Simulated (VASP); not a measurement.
# BeMoC4 (F-43m) in VASP: further runs

Runs on BeMoC4. Level: PBE. Tasks: single point, relaxation of cell and atoms.

Everything below comes from runs of VASP 6.6.1. Logs are shortened: lines on timing, memory, paths and dates and some standing lists are left out, and cuts for length are marked.

## (1) The cell of the first run

Symmetry: F-43m, No. 216, cubic system. The conventional cell has a = 5.810 Å, b = 5.810 Å, c = 5.810 Å, α = 90.00°, β = 90.00°, γ = 90.00°. Be (site symmetry -43m) has 12 C at 2.38 Å and 4 Mo at 2.52 Å within 3.1 Å. Within 3.3 Å of Mo (site symmetry -43m) lie 12 C at 2.47 Å and 4 Be at 2.52 Å. Within 2.1 Å of C (site symmetry 3m) lie 3 C at 1.59 Å.

The cell was generated, and may not be a known phase.

## (2) Single point, PBE, collinear spin

Input file INCAR:

```
ALGO = Normal
EDIFF = 1E-6
ENCUT = 600
GGA = PE
GGA_COMPAT = False
ISIF = 2
ISMEAR = 0
ISPIN = 2
LASPH = True
LCHARG = False
LMAXMIX = 4
LORBIT = 11
LREAL = False
LWAVE = False
MAGMOM = 0 1 0 0 0 0
NBANDS = 29
NELM = 200
PREC = Accurate
SIGMA = 0.1
```

Input file KPOINTS:

```
k-points
0
Gamma
  6 6 6
```

Input file POSCAR:

```
BeMoC4
1.0
    0.0000000000      2.9050550665      2.9050550665
    2.9050550665      0.0000000000      2.9050550665
    2.9050550665      2.9050550665      0.0000000000
Be Mo C
1 1 4
Direct
    0.2500000000      0.2500000000      0.2500000000
    0.5000000000      0.5000000000      0.5000000000
    0.9033140800      0.2900577601      0.9033140800
    0.9033140800      0.9033140800      0.9033140800
    0.2900577601      0.9033140800      0.9033140800
    0.9033140800      0.9033140800      0.2900577601
```

Potentials or basis: VASP PAW PBE potentials, release 64 (Be, Mo_sv, C).

Command:

```
$ cat potpaw_PBE.64/Be/POTCAR potpaw_PBE.64/Mo_sv/POTCAR potpaw_PBE.64/C/POTCAR > POTCAR
$ mpirun -np 1 vasp_std > vasp.out
```

OUTCAR:

```text
EDIFF = 1E-6
   ENCUT = 600
   GGA = PE
   ISIF = 2
   ISMEAR = 0
   ISPIN = 2
   LASPH = True
   LORBIT = 11
   LREAL = False
   NELM = 200
   PREC = Accurate

 ion  position               nearest neighbor table
   1  0.250  0.250  0.250-   2 2.52   2 2.52   2 2.52   2 2.52
   2  0.500  0.500  0.500-   3 2.47   5 2.47   5 2.47   6 2.47   3 2.47   6 2.47   4 2.47   4 2.47
                             4 2.47   6 2.47   3 2.47   5 2.47   1 2.52   1 2.52   1 2.52   1 2.52
   3  0.903  0.290  0.903-   4 1.59   5 1.59   6 1.59   2 2.47   2 2.47   2 2.47
   4  0.903  0.903  0.903-   3 1.59   5 1.59   6 1.59   2 2.47   2 2.47   2 2.47
   5  0.290  0.903  0.903-   3 1.59   4 1.59   6 1.59   2 2.47   2 2.47   2 2.47
   6  0.903  0.903  0.290-   3 1.59   4 1.59   5 1.59   2 2.47   2 2.47   2 2.47

  LATTYP: Found a face centered cubic cell.
 ALAT       =     5.8101101330

  Lattice vectors:

 A1 = (   0.0000000000,   2.9050550665,   2.9050550665)
 A2 = (   2.9050550665,   0.0000000000,   2.9050550665)
 A3 = (   2.9050550665,   2.9050550665,   0.0000000000)

Analysis of symmetry for initial positions (statically):
=====================================================================
 Subroutine PRICEL returns:
 Original cell was already a primitive cell.

 Routine SETGRP: Setting up the symmetry group for a
 face centered cubic supercell.

 Subroutine GETGRP returns: Found 24 space group operations
 (whereof 24 operations were pure point group operations)
 out of a pool of 48 trial point group operations.

The static configuration has the point symmetry T_d .

Analysis of symmetry for dynamics (positions and initial velocities):
=====================================================================
 Subroutine PRICEL returns:
 Original cell was already a primitive cell.

 Routine SETGRP: Setting up the symmetry group for a
 face centered cubic supercell.

 Subroutine GETGRP returns: Found 24 space group operations
 (whereof 24 operations were pure point group operations)
 out of a pool of 48 trial point group operations.

The dynamic configuration has the point symmetry T_d .

Analysis of structural, dynamic, and magnetic symmetry:
=====================================================================
 Subroutine PRICEL returns:
 Original cell was already a primitive cell.

 Routine SETGRP: Setting up the symmetry group for a
 face centered cubic supercell.

 Subroutine GETGRP returns: Found 24 space group operations
 (whereof 24 operations were pure point group operations)
 out of a pool of 48 trial point group operations.

The overall configuration has the point symmetry T_d .

 Subroutine INISYM returns: Found 24 space group operations
 (whereof 24 operations are pure point group operations),
 and found     1 'primitive' translations

----------------------------------------------------------------------------------------

                                     Primitive cell

  volume of cell :      49.0335

  direct lattice vectors                    reciprocal lattice vectors
     0.000000000  2.905055067  2.905055067    -0.172113777  0.172113777  0.172113777
     2.905055067  0.000000000  2.905055067     0.172113777 -0.172113777  0.172113777
     2.905055067  2.905055067  0.000000000     0.172113777  0.172113777 -0.172113777

  length of vectors
     4.108368274  4.108368274  4.108368274     0.298109807  0.298109807  0.298109807

  position of ions in fractional coordinates (direct lattice)
     0.250000000  0.250000000  0.250000000
     0.500000000  0.500000000  0.500000000
     0.903314080  0.290057760  0.903314080
     0.903314080  0.903314080  0.903314080
     0.290057760  0.903314080  0.903314080
     0.903314080  0.903314080  0.290057760

  ion indices of the primitive-cell ions
   primitive index   ion index
                 1           1
                 2           2
                 3           3
                 4           4
                 5           5
                 6           6

----------------------------------------------------------------------------------------

 KPOINTS: k-points

Automatic generation of k-mesh.
 Grid dimensions read from file:
 generate k-points for:    6    6    6

 Generating k-lattice:

  Cartesian coordinates                     Fractional coordinates (reciprocal lattice)
    -0.028685630  0.028685630  0.028685630     0.166666667  0.000000000  0.000000000
     0.028685630 -0.028685630  0.028685630     0.000000000  0.166666667  0.000000000
     0.028685630  0.028685630 -0.028685630     0.000000000  0.000000000  0.166666667

  Length of vectors
     0.049684968  0.049684968  0.049684968

  Shift w.r.t. Gamma in fractional coordinates (k-lattice)
     0.000000000  0.000000000  0.000000000

 Subroutine IBZKPT returns following result:
 ===========================================

 Found     16 irreducible k-points:

 Following reciprocal coordinates:
            Coordinates               Weight
  0.000000  0.000000  0.000000      1.000000
  0.166667  0.000000  0.000000      8.000000
  0.333333  0.000000  0.000000      8.000000
  0.500000  0.000000  0.000000      4.000000
  0.166667  0.166667  0.000000      6.000000
  0.333333  0.166667  0.000000     24.000000
[... 8 lines left out ...]
 -0.333333  0.333333  0.166667     24.000000
 -0.333333  0.500000  0.166667     12.000000
   k-points           NKPTS =     16   k-points in BZ     NKDIM =     16   number of bands    NBANDS=     29
   number of dos      NEDOS =    301   number of ions     NIONS =      6
   total plane-waves  NPLWV =  46656
   dimension x,y,z NGX =    36 NGY =   36 NGZ =   36
   dimension x,y,z NGXF=    72 NGYF=   72 NGZF=   72
   ions per type =               1   1   4
   NGX,Y,Z   is equivalent  to a cutoff of  14.57, 14.57, 14.57 a.u.
   NGXF,Y,Z  is equivalent  to a cutoff of  29.13, 29.13, 29.13 a.u.
 SYSTEM =  unknown system
   PREC   = accura    normal or accurate (medium, high low for compatibility)
   ISTART =      0    job   : 0-new  1-cont  2-samecut
   ICHARG =      2    charge: 1-file 2-atom 10-const
   ISPIN  =      2    spin polarized calculation?
   LNONCOLLINEAR =      F non collinear calculations
   LSORBIT =      F    spin-orbit coupling
   LASPH  =      T    aspherical Exc in radial PAW
   ENCUT  =  600.0 eV  44.10 Ry    6.64 a.u.   8.21  8.21  8.21*2*pi/ulx,y,z
   NELM   =    200;   NELMIN=  2; NELMDL= -5     # of ELM steps
   EDIFF  = 0.1E-05   stopping-criterion for ELM
   LREAL  =      F    real-space projection
   EDIFFG = 0.1E-04   stopping-criterion for IOM
   NSW    =      0    number of steps for IOM
   IBRION =     -1    ionic relax: 0-MD 1-quasi-New 2-CG
   NFREE  =      0    steps in history (QN), initial steepest desc. (CG)
   ISIF   =      2    stress and relaxation
   ISYM   =      2    0-nonsym 1-usesym 2-fastsym
   POTIM  = 0.5000    time-step for ionic-motion
   TEBEG  =    0.0;   TEEND  =   0.0 temperature during run
   PSTRESS=    0.0 pullay stress
   NELECT =      32.0000    total number of electrons
   NUPDOWN=      -1.0000    fix difference up-down
   EMIN   =  10.00;   EMAX   =-10.00  energy-range for DOS
   EFERMI =   0.00;   METHOD = LEGACY
   ISMEAR =     0;   SIGMA  =   0.10  broadening in eV -4-tet -1-fermi 0-gaus
   EFERMI_NEDOS =   21; number of points for ismear=-14 and -15
   IALGO  =     38    algorithm
   IMIX   =      4    mixing-type and parameters
     AMIX     =   0.40;   BMIX     =  1.00
     AMIX_MAG =   1.60;   BMIX_MAG =  1.00
  volume/ion in A,a.u.               =       8.17        55.15
  Fermi-wavevector in a.u.,A,eV,Ry     =   1.420018  2.683445 27.435475  2.016451
  Thomas-Fermi vector in A             =   2.540977
   LORBIT       =     11    0 simple, 1 ext, 2 COOP (PROOUT), +10 PAW based schemes
   GGA     = PE    functional components
   LHFCALC =     F    Hartree Fock is set to
   AEXX    =    0.0000 exact exchange contribution
   IVDW    =     0    specifies the selected vdW correction
   LEPSILON=     F    determine dielectric tensor
   LRPA    =     F    only Hartree local field effects (RPA)
 spin polarized calculation
 Gauss-broadening in eV      SIGMA  =   0.10
  energy-cutoff  :      600.00
  volume of cell :       49.03
 maximum number of plane-waves:      1660
 NGX is ok and might be reduce to    36
   NGX = 17   NGY = 17   NGZ = 17

 number of electron      32.0000002 magnetization       0.0020204

 number of electron      32.0000002 magnetization      -0.0001154

 Free energy of the ion-electron system (eV)
  ---------------------------------------------------
  ext. energy  EPLUGINS =         0.00000000
  ---------------------------------------------------
  free energy    TOTEN  =       -39.61474018 eV

  energy without entropy =      -39.60182023  energy(sigma->0) =      -39.60828020

 E-fermi :  10.0854     XC(G=0): -12.6825

 val. band max:       10.0180083285   @ k =   0.5000   0.1667   0.0000
 cond. band min:      10.1384163598   @ k =  -0.3333   0.3333   0.1667
 fundamental gap:      0.1204080313
 Fermi energy:        10.0854454282

 spin component 1

 k-point     1 :       0.0000    0.0000    0.0000
  band No.  band energies     occupation
      1     -51.5058      1.00000
      2     -25.6059      1.00000
      3     -25.6059      1.00000
      4     -25.6059      1.00000
      5     -11.3985      1.00000
      6       0.1687      1.00000
[... 20 lines left out ...]
     27      20.3013      0.00000
     28      20.3013      0.00000

 k-point     2 :       0.1667    0.0000    0.0000
  band No.  band energies     occupation
      1     -51.5054      1.00000
      2     -25.6169      1.00000
      3     -25.6073      1.00000
      4     -25.6073      1.00000
      5     -11.3039      1.00000
      6      -1.2652      1.00000
[... 426 lines left out ...]
 k-point    16 :      -0.3333    0.5000    0.1667
  band No.  band energies     occupation
      1     -51.5037      1.00000
      2     -25.6383      1.00000
      3     -25.6276      1.00000
      4     -25.6230      1.00000
      5     -11.0013      1.00000
      6      -1.9966      1.00000
[... 20 lines left out ...]
     27      19.6037      0.00000
     28      20.0931      0.00000
 Fermi energy:        10.0854454282

 spin component 2

 k-point     1 :       0.0000    0.0000    0.0000
  band No.  band energies     occupation
      1     -51.5056      1.00000
      2     -25.6057      1.00000
      3     -25.6057      1.00000
      4     -25.6057      1.00000
      5     -11.3985      1.00000
      6       0.1687      1.00000
[... 20 lines left out ...]
     27      20.3013      0.00000
     28      20.3013      0.00000

 k-point     2 :       0.1667    0.0000    0.0000
  band No.  band energies     occupation
      1     -51.5052      1.00000
      2     -25.6168      1.00000
      3     -25.6071      1.00000
      4     -25.6071      1.00000
      5     -11.3038      1.00000
      6      -1.2652      1.00000
[... 426 lines left out ...]
 k-point    16 :      -0.3333    0.5000    0.1667
  band No.  band energies     occupation
      1     -51.5035      1.00000
      2     -25.6382      1.00000
      3     -25.6275      1.00000
      4     -25.6229      1.00000
      5     -11.0013      1.00000
      6      -1.9966      1.00000
[... 20 lines left out ...]
     27      19.6037      0.00000
     28      20.0929      0.00000
 [bands above 28 left out]

------------------------ aborting loop because EDIFF is reached ----------------------------------------

  FORCE on cell =-STRESS in cart. coord.  units (eV):
  Direction    XX          YY          ZZ          XY          YZ          ZX
  --------------------------------------------------------------------------------------
  -------------------------------------------------------------------------------------
  Total        0.1193717      0.1193717      0.1193717      0.0000000      0.0000000      0.0000000
  in kB        3.9004859      3.9004859      3.9004859      0.0000000      0.0000000      0.0000000
  external PRESSURE =       3.9004859 kB  Pullay stress =       0.0000000 kB

 VOLUME and BASIS-vectors are now :
 -----------------------------------------------------------------------------
  energy-cutoff  :      600.00
  volume of cell :       49.03
      direct lattice vectors                 reciprocal lattice vectors
     0.000000000  2.905055067  2.905055067    -0.172113777  0.172113777  0.172113777
     2.905055067  0.000000000  2.905055067     0.172113777 -0.172113777  0.172113777
     2.905055067  2.905055067  0.000000000     0.172113777  0.172113777 -0.172113777

 POSITION                                       TOTAL-FORCE (eV/Angst)
 -----------------------------------------------------------------------------------
      1.45253      1.45253      1.45253         0.000000     -0.000000     -0.000000
      2.90506      2.90506      2.90506         0.000000     -0.000000     -0.000000
      3.46681      5.24835      3.46681         0.055183     -0.055183      0.055183
      5.24835      5.24835      5.24835        -0.055183     -0.055183     -0.055183
      5.24835      3.46681      3.46681        -0.055183      0.055183      0.055183
      3.46681      3.46681      5.24835         0.055183      0.055183     -0.055183
 -----------------------------------------------------------------------------------
    total drift:                               -0.000000     -0.000000     -0.000000

  FREE ENERGIE OF THE ION-ELECTRON SYSTEM (eV)
  ---------------------------------------------------
  free  energy   TOTEN  =       -39.6147401762 eV

  energy  without entropy=      -39.6018202319  energy(sigma->0) =      -39.60828020

 total charge

# of ion       s       p       d       tot
------------------------------------------
    1        0.362   0.517   0.000   0.879
    2        2.207   6.139   3.964  12.309
    3        0.902   1.472   0.000   2.375
    4        0.902   1.472   0.000   2.375
    5        0.902   1.472   0.000   2.375
    6        0.902   1.472   0.000   2.375
--------------------------------------------------
tot          6.179  12.544   3.964  22.686

 magnetization (x)

# of ion       s       p       d       tot
------------------------------------------
    1        0.000   0.000   0.000   0.000
    2       -0.000  -0.000  -0.000  -0.000
    3       -0.000  -0.000   0.000  -0.000
    4       -0.000  -0.000   0.000  -0.000
    5       -0.000  -0.000   0.000  -0.000
    6       -0.000  -0.000   0.000  -0.000
--------------------------------------------------
tot         -0.000  -0.000  -0.000  -0.000
```

Wall time 83 s (1 thread of Intel Xeon (Emerald Rapids), shared host); peak memory 0.26 GiB.

What came out:

```yaml
Free_energy: -39.6147 eV
Pressure: 0.4 GPa
Largest_force: 0.096 eV/Å
Band_gap_on_the_k_mesh: zero (filled and empty bands overlap)
Net_moment: 0.00 μB per cell
Valence_electrons_inside_the_program's_atomic_spheres: Be 0.88; Mo 12.31; C 2.38
```

Forces in eV/Å, atoms in the order of the input:
```
Be   0.000  0.000  0.000
Mo   0.000  0.000  0.000
C    0.055 -0.055  0.055
C   -0.055 -0.055 -0.055
C   -0.055  0.055  0.055
C    0.055  0.055 -0.055
```

## (3) Relaxation of cell and atoms, PBE

Input file INCAR:

```
PREC = Accurate
ENCUT = 600
EDIFF = 1E-7
ISMEAR = 0
SIGMA = 0.1
LREAL = F
LASPH = T
NELM = 120
ALGO = Normal
ISIF = 3
LWAVE = F
LCHARG = F
GGA = PE
IBRION = 2
NSW = 90
EDIFFG = -0.04
GGA_COMPAT = F
NELMIN = 4
```

Input file KPOINTS:

```
Automatic mesh
0
Gamma
  6 6 6
```

Input file POSCAR:

```
BeMoC4
1.0
    0.0000000000      2.9063457970      2.9063457970
    2.9063457970      0.0000000000      2.9063457970
    2.9063457970      2.9063457970      0.0000000000
Be Mo C
1 1 4
Direct
    0.7500000000      0.7500000000      0.7500000000
    0.5000000000      0.5000000000      0.5000000000
    0.0963356790      0.0963356790      0.0963356790
    0.0963356790      0.0963356790      0.7109929631
    0.0963356790      0.7109929631      0.0963356790
    0.7109929631      0.0963356790      0.0963356790
```

Potentials or basis: VASP PAW PBE potentials, release 64 (Be, Mo_sv, C).

Command:

```
$ cat potpaw_PBE.64/Be/POTCAR potpaw_PBE.64/Mo_sv/POTCAR potpaw_PBE.64/C/POTCAR > POTCAR
$ mpirun -np 1 vasp_std > vasp.out
```

It took 58 s on 1 thread of Intel Xeon (Emerald Rapids), shared host; peak memory 0.22 GiB.

It converged, with:

* Free energy: -39.6151 eV
* Relaxed volume: 8.20 Å³/atom
* Relaxed cell: a = 4.112 Å, b = 4.112 Å, c = 4.112 Å, α = 60.00°, β = 60.00°, γ = 60.00°
* Space group after relaxing (to 0.1 Å): F-43m (No. 216)
* Energy gained by relaxing: 0.4 meV/atom
* Ionic steps: 3
* Pressure after relaxing: -0.4 GPa
* Largest force after relaxing: 0.011 eV/Å
* Band gap on the k mesh: zero (bands 16 and 17 overlap by 2.97 eV)

Forces on the atoms (eV/Å):
```
Be   0.000  0.000  0.000
Mo   0.000  0.000  0.000
C    0.006  0.006  0.006
C   -0.006 -0.006  0.006
C   -0.006  0.006 -0.006
C    0.006 -0.006 -0.006
```

Step by step:
```tsv
step	energy change (eV)	largest force (eV/Å)	pressure (GPa)	volume (Å³)
1	0.0000	0.2595	0.63	49.10
2	0.0048	0.3925	-2.12	49.33
3	-0.0025	0.0111	-0.42	49.18
```

Final structure:
```yaml
crystal:
  lattice:
    - [0.00000, 2.90797, 2.90797]
    - [2.90797, 0.00000, 2.90797]
    - [2.90797, 2.90797, 0.00000]
  atoms:
    - { symbol: Be, position: [0.75000, 0.75000, 0.75000] }
    - { symbol: Mo, position: [0.50000, 0.50000, 0.50000] }
    - { symbol: C, position: [0.09679, 0.09679, 0.09679] }
    - { symbol: C, position: [0.09679, 0.09679, 0.70963] }
    - { symbol: C, position: [0.09679, 0.70963, 0.09679] }
    - { symbol: C, position: [0.70963, 0.09679, 0.09679] }
```

Levels at points of the mesh, in eV from the Fermi level:
```tsv
k point	band 14	band 15	band 16	band 17	band 18	band 19
(0.00, 0.00, 0.00)	-5.82	0.68	1.76	1.76	1.76	3.72
(0.50, 0.00, 0.00)	-2.67	-1.24	-1.21	-1.21	0.98	0.98
(0.50, 0.50, 0.00)	-1.54	-0.62	-0.62	-0.35	2.53	2.53
```

The gap in the log of VASP goes by the Fermi energy; the results here count the filled bands.